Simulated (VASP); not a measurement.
# MgS (Fm-3m) in VASP: notebook

The runs below take MgS through single point, with PBEsol.

Everything below comes from runs of VASP 6.6.1. Logs are shortened: lines on timing, memory, paths and dates and some standing lists are left out, and cuts for length are marked.

### Step 1. The cell of the first run

Symmetry: Fm-3m, No. 225, cubic system. The conventional cell has a = 5.182 Å, b = 5.182 Å, c = 5.182 Å, α = 90.00°, β = 90.00°, γ = 90.00°. Mg (site symmetry m-3m) has 6 S at 2.59 Å within 3.4 Å. S (site symmetry m-3m) has 6 Mg at 2.59 Å within 3.4 Å.

### Step 2. Single point, PBEsol

INCAR reads:

```
SYSTEM = MgS
PREC = Accurate
ENCUT = 600
EDIFF = 1E-6
ISMEAR = 0
SIGMA = 0.02
LREAL = .FALSE.
LASPH = .TRUE.
NELM = 120
ALGO = Normal
ISIF = 2
LWAVE = .FALSE.
LCHARG = .FALSE.
GGA = PS
NBANDS = 16
GGA_COMPAT = .FALSE.
```

KPOINTS reads:

```
regular mesh
0
G
  6 6 6
  0 0 0
```

POSCAR reads:

```
MgS
1.0
    3.6641017066      0.0000000000      0.0000000000
    0.0000000000      3.6641017066      0.0000000000
    0.0000000000      0.0000000000      5.1818223700
Mg S
2 2
Direct
    0.0000000000      0.0000000000      0.0000000000
    0.5000000000      0.5000000000      0.5000000000
    0.5000000000      0.5000000000      0.0000000000
    0.0000000000      0.0000000000      0.5000000000
```

Potentials or basis: VASP PAW PBE potentials, release 64 (Mg, S).

Launch:

```console
$ cat potpaw_PBE.64/Mg/POTCAR potpaw_PBE.64/S/POTCAR > POTCAR
$ mpirun -np 1 vasp_std > vasp.out
```

OUTCAR:

```text
SYSTEM = MgS
   PREC = Accurate
   ENCUT = 600
   EDIFF = 1E-6
   ISMEAR = 0
   LREAL = .FALSE.
   LASPH = .TRUE.
   NELM = 120
   ISIF = 2
   GGA = PS

 ion  position               nearest neighbor table
   1  0.000  0.000  0.000-   3 2.59   3 2.59   3 2.59   3 2.59   4 2.59   4 2.59
   2  0.500  0.500  0.500-   4 2.59   4 2.59   4 2.59   4 2.59   3 2.59   3 2.59
   3  0.500  0.500  0.000-   1 2.59   1 2.59   1 2.59   1 2.59   2 2.59   2 2.59
   4  0.000  0.000  0.500-   2 2.59   2 2.59   2 2.59   2 2.59   1 2.59   1 2.59

  LATTYP: Found a simple tetragonal cell.
 ALAT       =     3.6641017066
 C/A-ratio  =     1.4142135740

  Lattice vectors:

 A1 = (   3.6641017066,   0.0000000000,   0.0000000000)
 A2 = (   0.0000000000,   3.6641017066,   0.0000000000)
 A3 = (   0.0000000000,   0.0000000000,   5.1818223700)

Analysis of symmetry for initial positions (statically):
=====================================================================
 Subroutine PRICEL returns following result:

  LATTYP: Found a face centered cubic cell.
 ALAT       =     5.1818223487

  Lattice vectors:

 A1 = (  -1.8320508533,  -1.8320508533,  -2.5909111850)
 A2 = (   1.8320508533,  -1.8320508533,  -2.5909111850)
 A3 = (   0.0000000000,  -3.6641017066,   0.0000000000)

   2 primitive cells build up your supercell.

 Routine SETGRP: Setting up the symmetry group for a
 simple tetragonal supercell.

 Subroutine GETGRP returns: Found 16 space group operations
 (whereof 16 operations were pure point group operations)
 out of a pool of 16 trial point group operations.

The static configuration has the point symmetry D_4h.

Analysis of symmetry for dynamics (positions and initial velocities):
=====================================================================
 Subroutine PRICEL returns following result:

  LATTYP: Found a face centered cubic cell.
 ALAT       =     5.1818223487

  Lattice vectors:

 A1 = (  -1.8320508533,  -1.8320508533,  -2.5909111850)
 A2 = (   1.8320508533,  -1.8320508533,  -2.5909111850)
 A3 = (   0.0000000000,  -3.6641017066,   0.0000000000)

   2 primitive cells build up your supercell.

 Routine SETGRP: Setting up the symmetry group for a
 simple tetragonal supercell.

 Subroutine GETGRP returns: Found 16 space group operations
 (whereof 16 operations were pure point group operations)
 out of a pool of 16 trial point group operations.

The dynamic configuration has the point symmetry D_4h.

 Subroutine INISYM returns: Found 16 space group operations
 (whereof 16 operations are pure point group operations),
 and found     2 'primitive' translations

----------------------------------------------------------------------------------------

                                     Primitive cell

  volume of cell :      34.7846

  direct lattice vectors                    reciprocal lattice vectors
    -1.832050853 -1.832050853 -2.590911185    -0.272918188  0.000000000 -0.192982300
     1.832050853 -1.832050853 -2.590911185     0.272918188  0.000000000 -0.192982300
     0.000000000 -3.664101707  0.000000000     0.000000000 -0.272918188  0.192982300

  length of vectors
     3.664101722  3.664101722  3.664101707     0.334255151  0.334255151  0.334255151

  position of ions in fractional coordinates (direct lattice)
     0.000000000  0.000000000  0.000000000
     0.500000000  0.500000000  0.500000000

  ion indices of the primitive-cell ions
   primitive index   ion index
                 1           1
                 2           4

----------------------------------------------------------------------------------------

 KPOINTS: regular mesh

Automatic generation of k-mesh.
 Grid dimensions read from file:
 generate k-points for:    6    6    6

 Generating k-lattice:

  Cartesian coordinates                     Fractional coordinates (reciprocal lattice)
     0.045486365  0.000000000  0.000000000     0.166666667  0.000000000  0.000000000
     0.000000000  0.045486365  0.000000000     0.000000000  0.166666667  0.000000000
     0.000000000  0.000000000  0.032163717     0.000000000  0.000000000  0.166666667

  Length of vectors
     0.045486365  0.045486365  0.032163717

  Shift w.r.t. Gamma in fractional coordinates (k-lattice)
     0.000000000  0.000000000  0.000000000

 Subroutine IBZKPT returns following result:
 ===========================================

 Found     40 irreducible k-points:

 Following reciprocal coordinates:
            Coordinates               Weight
  0.000000  0.000000  0.000000      1.000000
  0.166667  0.000000  0.000000      4.000000
  0.333333  0.000000  0.000000      4.000000
  0.500000  0.000000  0.000000      2.000000
  0.166667  0.166667  0.000000      4.000000
  0.333333  0.166667  0.000000      8.000000
[... 16 lines left out ...]
  0.333333  0.000000  0.333333      8.000000
  0.500000  0.000000  0.333333      4.000000
 [... further k-points ...]
   k-points           NKPTS =     40   k-points in BZ     NKDIM =     40   number of bands    NBANDS=     16
   number of dos      NEDOS =    301   number of ions     NIONS =      4
   total plane-waves  NPLWV =  37800
   dimension x,y,z NGX =    30 NGY =   30 NGZ =   42
   dimension x,y,z NGXF=    60 NGYF=   60 NGZF=   84
   ions per type =               2   2
   NGX,Y,Z   is equivalent  to a cutoff of  13.61, 13.61, 13.47 a.u.
   NGXF,Y,Z  is equivalent  to a cutoff of  27.22, 27.22, 26.95 a.u.
 SYSTEM =  MgS
   PREC   = accura    normal or accurate (medium, high low for compatibility)
   ISTART =      0    job   : 0-new  1-cont  2-samecut
   ICHARG =      2    charge: 1-file 2-atom 10-const
   ISPIN  =      1    spin polarized calculation?
   LNONCOLLINEAR =      F non collinear calculations
   LSORBIT =      F    spin-orbit coupling
   LASPH  =      T    aspherical Exc in radial PAW
   ENCUT  =  600.0 eV  44.10 Ry    6.64 a.u.   7.32  7.32 10.35*2*pi/ulx,y,z
   NELM   =    120;   NELMIN=  2; NELMDL= -5     # of ELM steps
   EDIFF  = 0.1E-05   stopping-criterion for ELM
   LREAL  =      F    real-space projection
   EDIFFG = 0.1E-04   stopping-criterion for IOM
   NSW    =      0    number of steps for IOM
   IBRION =     -1    ionic relax: 0-MD 1-quasi-New 2-CG
   NFREE  =      0    steps in history (QN), initial steepest desc. (CG)
   ISIF   =      2    stress and relaxation
   ISYM   =      2    0-nonsym 1-usesym 2-fastsym
   POTIM  = 0.5000    time-step for ionic-motion
   TEBEG  =    0.0;   TEEND  =   0.0 temperature during run
   PSTRESS=    0.0 pullay stress
   NELECT =      16.0000    total number of electrons
   NUPDOWN=      -1.0000    fix difference up-down
   EMIN   =  10.00;   EMAX   =-10.00  energy-range for DOS
   EFERMI =   0.00;   METHOD = LEGACY
   ISMEAR =     0;   SIGMA  =   0.02  broadening in eV -4-tet -1-fermi 0-gaus
   EFERMI_NEDOS =   21; number of points for ismear=-14 and -15
   IALGO  =     38    algorithm
   IMIX   =      4    mixing-type and parameters
     AMIX     =   0.40;   BMIX     =  1.00
     AMIX_MAG =   1.60;   BMIX_MAG =  1.00
  volume/ion in A,a.u.               =      17.39       117.37
  Fermi-wavevector in a.u.,A,eV,Ry     =   1.003019  1.895430 13.688090  1.006046
  Thomas-Fermi vector in A             =   2.135543
   LORBIT       =      0    0 simple, 1 ext, 2 COOP (PROOUT), +10 PAW based schemes
   GGA     = PS    functional components
   LHFCALC =     F    Hartree Fock is set to
   AEXX    =    0.0000 exact exchange contribution
   IVDW    =     0    specifies the selected vdW correction
   LEPSILON=     F    determine dielectric tensor
   LRPA    =     F    only Hartree local field effects (RPA)
 non-spin polarized calculation
 Gauss-broadening in eV      SIGMA  =   0.02
  energy-cutoff  :      600.00
  volume of cell :       69.57
 maximum number of plane-waves:      2373
 NGX is ok and might be reduce to    30

 number of electron      16.0000002 magnetization

 Free energy of the ion-electron system (eV)
  ---------------------------------------------------
  ext. energy  EPLUGINS =         0.00000000
  ---------------------------------------------------
  free energy    TOTEN  =       -18.14937158 eV

  energy without entropy =      -18.14937158  energy(sigma->0) =      -18.14937158

 E-fermi :   3.9433     XC(G=0):  -9.8879

 val. band max:        3.7874022232   @ k =   0.0000   0.0000   0.0000
 cond. band min:       6.5165763292   @ k =   0.0000   0.0000   0.0000
 fundamental gap:      2.7291741060
 Fermi energy:         3.9432659727

 k-point     1 :       0.0000    0.0000    0.0000
  band No.  band energies     occupation
      1      -8.9675      2.00000
      2      -7.2210      2.00000
      3      -0.5397      2.00000
      4       2.0508      2.00000
      5       2.0508      2.00000
      6       3.7872      2.00000
[... 8 lines left out ...]
     15      14.1116      0.00000
     16      14.1116      0.00000

 k-point     2 :       0.1667    0.0000    0.0000
  band No.  band energies     occupation
      1      -8.7835      2.00000
      2      -7.2073      2.00000
      3      -0.3107      2.00000
      4       1.1357      2.00000
      5       2.2013      2.00000
      6       2.6553      2.00000
[... 8 lines left out ...]
     15      12.8978      0.00000
     16      13.8937      0.00000

 k-point     3 :       0.3333    0.0000    0.0000
  band No.  band energies     occupation
      1      -8.2901      2.00000
      2      -7.2933      2.00000
      3       0.0543      2.00000
      4       0.3537      2.00000
      5       1.0086      2.00000
      6       2.5264      2.00000
[... 8 lines left out ...]
     15      12.6806      0.00000
     16      12.8061      0.00000

 k-point     4 :       0.5000    0.0000    0.0000
  band No.  band energies     occupation
      1      -7.6889      2.00000
      2      -7.6889      2.00000
      3      -0.0068      2.00000
      4      -0.0068      2.00000
      5       1.3683      2.00000
      6       1.3683      2.00000
[... 8 lines left out ...]
     15      11.7166      0.00000
     16      11.7166      0.00000

 k-point     5 :       0.1667    0.1667    0.0000
  band No.  band energies     occupation
      1      -8.6070      2.00000
      2      -7.1856      2.00000
      3      -0.0872      2.00000
      4       1.1161      2.00000
      5       1.5064      2.00000
      6       2.2144      2.00000
[... 8 lines left out ...]
     15      12.8003      0.00000
     16      12.9296      0.00000

 k-point     6 :       0.3333    0.1667    0.0000
  band No.  band energies     occupation
      1      -8.1386      2.00000
      2      -7.2405      2.00000
      3       0.1338      2.00000
      4       0.5560      2.00000
      5       0.8915      2.00000
      6       1.8854      2.00000
[... 8 lines left out ...]
     15      12.7202      0.00000
     16      13.4358      0.00000
[... 267 lines left out ...]
 k-point    21 :       0.0000    0.0000    0.3333
  band No.  band energies     occupation
      1      -8.6070      2.00000
      2      -7.7532      2.00000
      3       0.2902      2.00000
      4       2.2143      2.00000
      5       2.3938      2.00000
      6       2.3938      2.00000
[... 8 lines left out ...]
     15      12.8001      0.00000
     16      13.5145      0.00000

 k-point    22 :       0.1667    0.0000    0.3333
  band No.  band energies     occupation
      1      -8.4449      2.00000
      2      -7.6668      2.00000
      3       0.0236      2.00000
      4       1.2778      2.00000
      5       2.0021      2.00000
      6       2.5183      2.00000
[... 8 lines left out ...]
     15      12.3782      0.00000
     16      13.2946      0.00000

 k-point    23 :       0.3333    0.0000    0.3333
  band No.  band energies     occupation
      1      -8.0351      2.00000
      2      -7.5287      2.00000
      3      -0.7555      2.00000
      4      -0.1536      2.00000
      5       2.1373      2.00000
      6       2.8336      2.00000
[... 8 lines left out ...]
     15      13.1791      0.00000
     16      13.1815      0.00000

 k-point    24 :       0.5000    0.0000    0.3333
  band No.  band energies     occupation
      1      -7.6298      2.00000
      2      -7.6298      2.00000
      3      -0.9726      2.00000
      4      -0.9726      2.00000
      5       2.7808      2.00000
      6       2.7808      2.00000
[... 8 lines left out ...]
     15      14.0996      0.00000
     16      14.0996      0.00000

 [... further k-points ...]

------------------------ aborting loop because EDIFF is reached ----------------------------------------

  FORCE on cell =-STRESS in cart. coord.  units (eV):
  Direction    XX          YY          ZZ          XY          YZ          ZX
  --------------------------------------------------------------------------------------
  -------------------------------------------------------------------------------------
  Total       -0.0615626     -0.0615626     -0.0818674      0.0000000      0.0000000      0.0000000
  in kB       -1.4177847     -1.4177847     -1.8854026      0.0000000      0.0000000      0.0000000
  external PRESSURE =      -1.5736573 kB  Pullay stress =       0.0000000 kB

 VOLUME and BASIS-vectors are now :
 -----------------------------------------------------------------------------
  energy-cutoff  :      600.00
  volume of cell :       69.57
      direct lattice vectors                 reciprocal lattice vectors
     3.664101707  0.000000000  0.000000000     0.272918188  0.000000000  0.000000000
     0.000000000  3.664101707  0.000000000     0.000000000  0.272918188  0.000000000
     0.000000000  0.000000000  5.181822370     0.000000000  0.000000000  0.192982300

 POSITION                                       TOTAL-FORCE (eV/Angst)
 -----------------------------------------------------------------------------------
      0.00000      0.00000      0.00000         0.000000      0.000000     -0.000000
      1.83205      1.83205      2.59091        -0.000000     -0.000000     -0.000000
      1.83205      1.83205      0.00000         0.000000      0.000000      0.000000
      0.00000      0.00000      2.59091         0.000000      0.000000      0.000000
 -----------------------------------------------------------------------------------
    total drift:                                0.000000      0.000000      0.000000

  FREE ENERGIE OF THE ION-ELECTRON SYSTEM (eV)
  ---------------------------------------------------
  free  energy   TOTEN  =       -18.1493715789 eV

  energy  without entropy=      -18.1493715789  energy(sigma->0) =      -18.14937158
```

Wall time 66 s (1 thread of Intel Xeon 8481C, shared host); peak memory 0.21 GiB.

What came out:

| Quantity | Value |
| --- | --- |
| Free energy | -18.1494 eV |
| Pressure | -0.2 GPa |
| Band gap on the k mesh | 2.73 eV |

Levels at points of the mesh, in eV from the valence-band top:
```tsv
k point	band 6	band 7	band 8	band 9	band 10	band 11
(0.00, 0.00, 0.00)	0.00	0.00	0.00	2.73	3.69	4.20
(0.50, 0.00, 0.00)	-2.42	-0.66	-0.66	5.59	5.59	7.61
(0.50, 0.50, 0.00)	-1.74	-1.74	-1.74	2.73	2.73	4.20
(0.00, 0.00, 0.50)	-1.00	-1.00	-1.00	4.98	4.98	5.46
(0.50, 0.00, 0.50)	-0.61	-0.61	-0.61	4.42	4.42	6.84
(0.50, 0.50, 0.50)	-3.34	-2.43	-2.43	5.26	5.26	7.86
```

Caveat: the PAW data sets were made with another functional, which shifts forces and pressure a little. A k mesh can miss the band edges.

### Step 3. Single point, PBEsol

INCAR reads:

```
SYSTEM = MgS
PREC     = Accurate       ! precision mode
ENCUT    = 600            ! plane-wave cutoff, eV
EDIFF    = 1E-6           ! SCF threshold, eV
ISMEAR   = 0              ! smearing method
SIGMA    = 0.1            ! smearing width, eV
LREAL    = .False.        ! projectors in reciprocal space
LASPH    = .True.         ! aspherical terms in the spheres
NELM     = 120            ! most SCF steps
ALGO     = Normal         ! electronic algorithm
ISIF     = 2              ! what is computed and relaxed
LWAVE    = .False.        ! write WAVECAR
LCHARG   = .False.        ! write CHGCAR
GGA      = PS             ! functional
NBANDS   = 16             ! bands
GGA_COMPAT= .False.
```

KPOINTS reads:

```
regular mesh
0
Gamma
  6 6 4
  0 0 0
```

POSCAR is that of step 2.

Potentials or basis: VASP PAW PBE potentials, release 64 (Mg, S).

Launch:

```console
$ cat potpaw_PBE.64/Mg/POTCAR potpaw_PBE.64/S/POTCAR > POTCAR
$ mpirun -np 1 vasp_std > vasp.out
```

It took 31 s on 1 thread of Intel Xeon 8481C, shared host; peak memory 0.2 GiB.

Results (log left out):

- Free energy: -18.1493 eV
- Pressure: -0.2 GPa
- Band gap on the k mesh: 2.73 eV

Levels at points of the mesh, in eV from the valence-band top:
| k point | band 6 | band 7 | band 8 | band 9 | band 10 | band 11 |
| --- | --- | --- | --- | --- | --- | --- |
| (0.00, 0.00, 0.00) | 0.00 | 0.00 | 0.00 | 2.73 | 3.69 | 4.20 |
| (0.50, 0.00, 0.00) | -2.42 | -0.66 | -0.66 | 5.59 | 5.59 | 7.61 |
| (0.50, 0.50, 0.00) | -1.74 | -1.74 | -1.74 | 2.73 | 2.73 | 4.20 |
| (0.00, 0.00, 0.50) | -1.00 | -1.00 | -1.00 | 4.98 | 4.98 | 5.46 |
| (0.50, 0.00, 0.50) | -0.61 | -0.61 | -0.61 | 4.42 | 4.42 | 6.84 |
| (0.50, 0.50, 0.50) | -3.34 | -2.43 | -2.43 | 5.26 | 5.26 | 7.86 |

Caveat: the PAW data sets were made with another functional, which shifts forces and pressure a little.

### Step 4. Single point, PBEsol

INCAR reads:

```
ALGO = Normal
EDIFF = 1E-6
ENCUT = 600
GGA = PS
GGA_COMPAT = F
ISIF = 2
ISMEAR = 0
LASPH = T
LCHARG = F
LREAL = F
LWAVE = F
NBANDS = 16
NELM = 120
PREC = Accurate
SIGMA = 0.02
```

KPOINTS reads:

```
k-points
0
Gamma
  6 6 6
```

POSCAR is that of step 3.

Launch:

```console
$ cat potpaw_PBE.64/Mg/POTCAR potpaw_PBE.64/S/POTCAR > POTCAR
$ mpirun -np 1 vasp_std > vasp.out
```

It took 33 s on 1 thread of Intel Xeon 8481C, shared host; peak memory 0.21 GiB.

Results (log left out):

```yaml
Free_energy: -18.1494 eV
Pressure: -0.2 GPa
Band_gap_on_the_k_mesh: 2.73 eV
```

Levels at points of the mesh, in eV from the valence-band top:
| k point | band 6 | band 7 | band 8 | band 9 | band 10 | band 11 |
| --- | --- | --- | --- | --- | --- | --- |
| (0.00, 0.00, 0.00) | 0.00 | 0.00 | 0.00 | 2.73 | 3.69 | 4.20 |
| (0.50, 0.00, 0.00) | -2.42 | -0.66 | -0.66 | 5.59 | 5.59 | 7.61 |
| (0.50, 0.50, 0.00) | -1.74 | -1.74 | -1.74 | 2.73 | 2.73 | 4.20 |
| (0.00, 0.00, 0.50) | -1.00 | -1.00 | -1.00 | 4.98 | 4.98 | 5.46 |
| (0.50, 0.00, 0.50) | -0.61 | -0.61 | -0.61 | 4.42 | 4.42 | 6.84 |
| (0.50, 0.50, 0.50) | -3.34 | -2.43 | -2.43 | 5.26 | 5.26 | 7.86 |

Caveat: the PAW data sets were made with another functional, which shifts forces and pressure a little. A k mesh can miss the band edges.
